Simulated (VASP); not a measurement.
CuAu, 2 atoms in the cell. It takes space group Cm (No. 8, monoclinic). Conventional cell: a = 4.032 Å, b = 4.032 Å, c = 3.582 Å, α = 90.00°, β = 90.00°, γ = 90.00°. Cu (site symmetry m) has 1 Au at 1.56 Å within 2.1 Å. Within 2.1 Å of Au (site symmetry m) lie 1 Cu at 1.56 Å.  This cell differs from its parent crystal: shortest bond scaled by 0.58.

- Program: VASP 6.6.1
- Task: electric field gradients
- Functional: PBEsol
- Potentials or basis: VASP PAW PBE potentials, release 64 (Cu_sv_GW, Au_sv_GW)
- Cutoff: 610 eV
- k mesh: 11 × 11 × 8
- Occupations: fermi-dirac, width 0.05 eV
- Spin: no spin polarisation
- Dipole correction: no
- Further INCAR settings: ALGO = Normal; EDIFF = 1e-08; NBANDS = 26

Potentials or basis: VASP PAW PBE potentials, release 64 (Cu_sv_GW, Au_sv_GW).

Command:

```console
$ cat potpaw_PBE.64/Cu_sv_GW/POTCAR potpaw_PBE.64/Au_sv_GW/POTCAR > POTCAR
$ mpirun -np 1 vasp_std > vasp.out
```

Hardware: 1 thread of Intel(R) Xeon(R) 6975P-C (Granite Rapids), on a shared host.

Q: How long does it take, and how much memory?

A: It took 3.9 min on 1 thread of Intel(R) Xeon(R) 6975P-C (Granite Rapids) (shared host), peak memory 0.42 GiB. Counts: scf iterations 18, k points 270.
